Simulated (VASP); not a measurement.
# AlAu2 in VASP: further runs

The runs below take AlAu2 through single point, with PBEsol.

All numbers are computed with VASP 6.6.1; they aren't measurements. Logs are shortened: lines on timing, memory, paths and dates and some standing lists are left out, and cuts for length are marked.

## Step 1: The cell of the first run

It takes space group I4/mmm (No. 139, tetragonal). Conventional cell: a = 3.321 Å, b = 3.321 Å, c = 8.739 Å, α = 90.00°, β = 90.00°, γ = 90.00°. Within 3.6 Å of Au (site symmetry 4mm) lie 5 Al at 2.72 to 3.00 Å and 9 Au at 2.73 to 3.32 Å. Al (site symmetry 4/mmm) has 10 Au at 2.72 to 3.00 Å and 4 Al at 3.32 Å within 3.6 Å.

## Step 2: Single point, PBEsol (16.06 Å³/atom)

Input file INCAR:

```
SYSTEM = AlAu2
PREC     = Accurate       ! precision mode
ENCUT    = 520            ! plane-wave cutoff, eV
EDIFF    = 1E-6           ! SCF threshold, eV
ISMEAR   = -1             ! smearing method
SIGMA    = 0.05           ! smearing width, eV
LREAL    = .False.        ! projectors in reciprocal space
LASPH    = .True.         ! aspherical terms in the spheres
NELM     = 60             ! most SCF steps
ALGO     = Normal         ! electronic algorithm
ISIF     = 2              ! what is computed and relaxed
LWAVE    = .False.        ! write WAVECAR
LCHARG   = .True.         ! write CHGCAR
GGA      = PS             ! functional
LELF     = .True.         ! ELF
LVHAR    = .True.       
NBANDS   = 20             ! bands
```

Input file KPOINTS:

```
regular mesh
0
Gamma
  11 11 11
  0 0 0
```

Input file POSCAR:

```
AlAu2
1.0
   -1.6602959190      1.6602959190      4.3695503555
    1.6602959190     -1.6602959190      4.3695503555
    1.6602959190      1.6602959190     -4.3695503555
Au Al
2 1
Direct
    0.3437272000      0.3437272000      0.0000000000
    0.6562728000      0.6562728000      0.0000000000
    0.0000000000      0.0000000000      0.0000000000
```

Potentials or basis: VASP PAW PBE potentials, release 64 (Au, Al).

Run with:

```
$ cat potpaw_PBE.64/Au/POTCAR potpaw_PBE.64/Al/POTCAR > POTCAR
$ mpirun -np 1 vasp_std > vasp.out
```

OUTCAR:

```text
SYSTEM = AlAu2
   PREC = Accurate
   ENCUT = 520
   EDIFF = 1E-6
   ISMEAR = -1
   LREAL = .False.
   LASPH = .True.
   NELM = 60
   ISIF = 2
   GGA = PS

 ion  position               nearest neighbor table
   1  0.344  0.344  0.000-   3 2.72   3 2.72   3 2.72   3 2.72   2 2.73   2 2.86   2 2.86   2 2.86
                             2 2.86   3 3.00
   2  0.656  0.656  0.000-   3 2.72   3 2.72   3 2.72   3 2.72   1 2.73   1 2.86   1 2.86   1 2.86
                             1 2.86   3 3.00
   3  0.000  0.000  0.000-   2 2.72   2 2.72   2 2.72   1 2.72   2 2.72   1 2.72   1 2.72   1 2.72
                             1 3.00   2 3.00

  LATTYP: Found a body centered tetragonal cell.
 ALAT       =     3.3205918380
 C/A-ratio  =     2.6317900957

  Lattice vectors:

 A1 = (  -1.6602959190,   1.6602959190,   4.3695503555)
 A2 = (   1.6602959190,  -1.6602959190,   4.3695503555)
 A3 = (   1.6602959190,   1.6602959190,  -4.3695503555)

Analysis of symmetry for initial positions (statically):
=====================================================================
 Subroutine PRICEL returns:
 Original cell was already a primitive cell.

 Routine SETGRP: Setting up the symmetry group for a
 body centered tetragonal supercell.

 Subroutine GETGRP returns: Found 16 space group operations
 (whereof 16 operations were pure point group operations)
 out of a pool of 16 trial point group operations.

The static configuration has the point symmetry D_4h.

Analysis of symmetry for dynamics (positions and initial velocities):
=====================================================================
 Subroutine PRICEL returns:
 Original cell was already a primitive cell.

 Routine SETGRP: Setting up the symmetry group for a
 body centered tetragonal supercell.

 Subroutine GETGRP returns: Found 16 space group operations
 (whereof 16 operations were pure point group operations)
 out of a pool of 16 trial point group operations.

The dynamic configuration has the point symmetry D_4h.

 Subroutine INISYM returns: Found 16 space group operations
 (whereof 16 operations are pure point group operations),
 and found     1 'primitive' translations

----------------------------------------------------------------------------------------

                                     Primitive cell

  volume of cell :      48.1801

  direct lattice vectors                    reciprocal lattice vectors
    -1.660295919  1.660295919  4.369550356     0.000000000  0.301151135  0.114428250
     1.660295919 -1.660295919  4.369550356     0.301151135  0.000000000  0.114428250
     1.660295919  1.660295919 -4.369550356     0.301151135  0.301151135  0.000000000

  length of vectors
     4.960457175  4.960457175  4.960457175     0.322158083  0.322158083  0.425892019

  position of ions in fractional coordinates (direct lattice)
     0.343727200  0.343727200  0.000000000
     0.656272800  0.656272800  0.000000000
     0.000000000  0.000000000  0.000000000

  ion indices of the primitive-cell ions
   primitive index   ion index
                 1           1
                 2           2
                 3           3

----------------------------------------------------------------------------------------

 KPOINTS: regular mesh

Automatic generation of k-mesh.
 Grid dimensions read from file:
 generate k-points for:   11   11   11

 Generating k-lattice:

  Cartesian coordinates                     Fractional coordinates (reciprocal lattice)
     0.000000000  0.027377376  0.010402568     0.090909091  0.000000000  0.000000000
     0.027377376  0.000000000  0.010402568     0.000000000  0.090909091  0.000000000
     0.027377376  0.027377376  0.000000000     0.000000000  0.000000000  0.090909091

  Length of vectors
     0.029287098  0.029287098  0.038717456

  Shift w.r.t. Gamma in fractional coordinates (k-lattice)
     0.000000000  0.000000000  0.000000000

 Subroutine IBZKPT returns following result:
 ===========================================

 Found    126 irreducible k-points:

 Following reciprocal coordinates:
            Coordinates               Weight
  0.000000  0.000000  0.000000      1.000000
  0.090909  0.000000 -0.000000      8.000000
  0.181818 -0.000000  0.000000      8.000000
  0.272727  0.000000 -0.000000      8.000000
  0.363636  0.000000  0.000000      8.000000
  0.454545  0.000000  0.000000      8.000000
[... 16 lines left out ...]
 -0.272727  0.181818  0.000000     16.000000
 -0.181818  0.181818  0.000000      4.000000
 [... further k-points ...]
   k-points           NKPTS =    126   k-points in BZ     NKDIM =    126   number of bands    NBANDS=     20
   number of dos      NEDOS =    301   number of ions     NIONS =      3
   total plane-waves  NPLWV =  64000
   dimension x,y,z NGX =    40 NGY =   40 NGZ =   40
   dimension x,y,z NGXF=    80 NGYF=   80 NGZF=   80
   ions per type =               2   1
   NGX,Y,Z   is equivalent  to a cutoff of  13.41, 13.41, 13.41 a.u.
   NGXF,Y,Z  is equivalent  to a cutoff of  26.81, 26.81, 26.81 a.u.
 SYSTEM =  AlAu2
   PREC   = accura    normal or accurate (medium, high low for compatibility)
   ISTART =      0    job   : 0-new  1-cont  2-samecut
   ICHARG =      2    charge: 1-file 2-atom 10-const
   ISPIN  =      1    spin polarized calculation?
   LNONCOLLINEAR =      F non collinear calculations
   LSORBIT =      F    spin-orbit coupling
   LASPH  =      T    aspherical Exc in radial PAW
   ENCUT  =  520.0 eV  38.22 Ry    6.18 a.u.   9.22  9.22  9.22*2*pi/ulx,y,z
   NELM   =     60;   NELMIN=  2; NELMDL= -5     # of ELM steps
   EDIFF  = 0.1E-05   stopping-criterion for ELM
   LREAL  =      F    real-space projection
   EDIFFG = 0.1E-04   stopping-criterion for IOM
   NSW    =      0    number of steps for IOM
   IBRION =     -1    ionic relax: 0-MD 1-quasi-New 2-CG
   NFREE  =      0    steps in history (QN), initial steepest desc. (CG)
   ISIF   =      2    stress and relaxation
   ISYM   =      2    0-nonsym 1-usesym 2-fastsym
   POTIM  = 0.5000    time-step for ionic-motion
   TEBEG  =    0.0;   TEEND  =   0.0 temperature during run
   PSTRESS=    0.0 pullay stress
   NELECT =      25.0000    total number of electrons
   NUPDOWN=      -1.0000    fix difference up-down
   EMIN   =  10.00;   EMAX   =-10.00  energy-range for DOS
   EFERMI =   0.00;   METHOD = LEGACY
   ISMEAR =    -1;   SIGMA  =   0.05  broadening in eV -4-tet -1-fermi 0-gaus
   EFERMI_NEDOS =   21; number of points for ismear=-14 and -15
   IALGO  =     38    algorithm
   IMIX   =      4    mixing-type and parameters
     AMIX     =   0.40;   BMIX     =  1.00
     AMIX_MAG =   1.60;   BMIX_MAG =  1.00
  volume/ion in A,a.u.               =      16.06       108.38
  Fermi-wavevector in a.u.,A,eV,Ry     =   1.315524  2.485981 23.546304  1.730605
  Thomas-Fermi vector in A             =   2.445701
   LORBIT       =      0    0 simple, 1 ext, 2 COOP (PROOUT), +10 PAW based schemes
   GGA     = PS    functional components
   LHFCALC =     F    Hartree Fock is set to
   AEXX    =    0.0000 exact exchange contribution
   IVDW    =     0    specifies the selected vdW correction
   LEPSILON=     F    determine dielectric tensor
   LRPA    =     F    only Hartree local field effects (RPA)
 non-spin polarized calculation
  energy-cutoff  :      520.00
  volume of cell :       48.18
 maximum number of plane-waves:      1320
 NGX is ok and might be reduce to    40
   NGX = 19   NGY = 19   NGZ = 19

 number of electron      25.0000001 magnetization

 Free energy of the ion-electron system (eV)
  ---------------------------------------------------
  ext. energy  EPLUGINS =         0.00000000
  ---------------------------------------------------
  free energy    TOTEN  =       -13.01423261 eV

  energy without entropy =      -13.00858195  energy(sigma->0) =      -13.01140728

 E-fermi :   9.9129     XC(G=0): -12.2850

 val. band max:        9.8616270496   @ k =   0.4545   0.4545   0.0000
 cond. band min:       9.9257398153   @ k =  -0.4545  -0.4545   0.1818
 fundamental gap:      0.0641127657
 Fermi energy:         9.9129437633

 k-point     1 :       0.0000    0.0000    0.0000
  band No.  band energies     occupation
      1      -1.2436      2.00000
      2       3.0317      2.00000
      3       3.4672      2.00000
      4       4.3925      2.00000
      5       4.7309      2.00000
      6       4.7727      2.00000
[... 12 lines left out ...]
     19      17.1784      0.00000
     20      18.9054      0.00000

 k-point     2 :       0.0909    0.0000   -0.0000
  band No.  band energies     occupation
      1      -1.0931      2.00000
      2       3.0814      2.00000
      3       3.5069      2.00000
      4       4.2550      2.00000
      5       4.5206      2.00000
      6       4.5694      2.00000
[... 12 lines left out ...]
     19      18.6297      0.00000
     20      20.0908      0.00000

 k-point     3 :       0.1818   -0.0000    0.0000
  band No.  band energies     occupation
      1      -0.6519      2.00000
      2       3.1258      2.00000
      3       3.6229      2.00000
      4       3.8256      2.00000
      5       4.2338      2.00000
      6       4.6353      2.00000
[... 12 lines left out ...]
     19      20.5957      0.00000
     20      21.3355      0.00000

 k-point     4 :       0.2727    0.0000   -0.0000
  band No.  band energies     occupation
      1       0.0432      2.00000
      2       2.9320      2.00000
      3       3.4306      2.00000
      4       3.9321      2.00000
      5       4.0305      2.00000
      6       4.5535      2.00000
[... 12 lines left out ...]
     19      21.3702      0.00000
     20      22.1587      0.00000

 k-point     5 :       0.3636    0.0000    0.0000
  band No.  band energies     occupation
      1       0.9059      2.00000
      2       2.5688      2.00000
      3       3.3973      2.00000
      4       3.9315      2.00000
      5       3.9378      2.00000
      6       4.3095      2.00000
[... 12 lines left out ...]
     19      20.5075      0.00000
     20      21.7653      0.00000
[... 353 lines left out ...]
      6       4.3899      2.00000
[... 12 lines left out ...]
     19      19.5497      0.00000
     20      21.3834      0.00000

 k-point    22 :      -0.3636    0.1818    0.0000
  band No.  band energies     occupation
      1       1.0621      2.00000
      2       2.8463      2.00000
      3       3.6742      2.00000
      4       3.8996      2.00000
      5       3.9644      2.00000
      6       4.4202      2.00000
[... 12 lines left out ...]
     19      20.2428      0.00000
     20      22.0414      0.00000

 k-point    23 :      -0.2727    0.1818    0.0000
  band No.  band energies     occupation
      1       0.3289      2.00000
      2       3.2335      2.00000
      3       3.7241      2.00000
      4       3.8896      2.00000
      5       4.1003      2.00000
      6       4.4446      2.00000
[... 12 lines left out ...]
     19      20.4110      0.00000
     20      22.4391      0.00000

 k-point    24 :      -0.1818    0.1818    0.0000
  band No.  band energies     occupation
      1      -0.2464      2.00000
      2       3.5652      2.00000
      3       3.6582      2.00000
      4       3.7857      2.00000
      5       4.0168      2.00000
      6       4.5519      2.00000
[... 12 lines left out ...]
     19      20.3731      0.00000
     20      20.6661      0.00000

 [... further k-points ...]
[... 5 lines left out ...]
  --------------------------------------------------------------------------------------
  -------------------------------------------------------------------------------------
  Total        0.0999444      0.0999444      0.2621543      0.0000000      0.0000000     -0.0000000
  in kB        3.3235446      3.3235446      8.7176568      0.0000000      0.0000000     -0.0000000
  external PRESSURE =       5.1215820 kB  Pullay stress =       0.0000000 kB

 VOLUME and BASIS-vectors are now :
 -----------------------------------------------------------------------------
  energy-cutoff  :      520.00
  volume of cell :       48.18
      direct lattice vectors                 reciprocal lattice vectors
    -1.660295919  1.660295919  4.369550356     0.000000000  0.301151135  0.114428250
     1.660295919 -1.660295919  4.369550356     0.301151135  0.000000000  0.114428250
     1.660295919  1.660295919 -4.369550356     0.301151135  0.301151135  0.000000000

 POSITION                                       TOTAL-FORCE (eV/Angst)
 -----------------------------------------------------------------------------------
      0.00000      0.00000      3.00387         0.000000      0.000000     -0.089201
      0.00000      0.00000      5.73523         0.000000      0.000000      0.089201
      0.00000      0.00000      0.00000        -0.000000     -0.000000     -0.000000
 -----------------------------------------------------------------------------------
    total drift:                                0.000000      0.000000      0.000000

  FREE ENERGIE OF THE ION-ELECTRON SYSTEM (eV)
  ---------------------------------------------------
  free  energy   TOTEN  =       -13.0142326053 eV

  energy  without entropy=      -13.0085819532  energy(sigma->0) =      -13.01140728
```

Run time: 78 s. Hardware: 1 thread of Intel Xeon 6975P-C (Granite Rapids), shared host; peak memory 0.3 GiB.

Results:

| Item | Value |
| --- | --- |
| Free energy | -13.0142 eV |
| Pressure | 0.5 GPa |
| Largest force | 0.089 eV/Å |
| Band gap on the k mesh | zero (an odd number of electrons rules out a gap without spin polarisation) |

Forces in eV/Å, atoms in the order of the input:
```
Au   0.000  0.000 -0.089
Au   0.000  0.000  0.089
Al   0.000  0.000  0.000
```

Levels at points of the mesh, in eV from the Fermi level:
```tsv
k point	band 10	band 11	band 12	band 13	band 14	band 15
(0.00, 0.00, 0.00)	-4.85	-3.52	-1.21	1.14	5.93	5.93
```

Caveat: the PAW data sets were made with another functional, which shifts forces and pressure a little; spin-orbit coupling is left out, which moves the levels of the heavy elements.

(Part 1 of 2 ends here.)
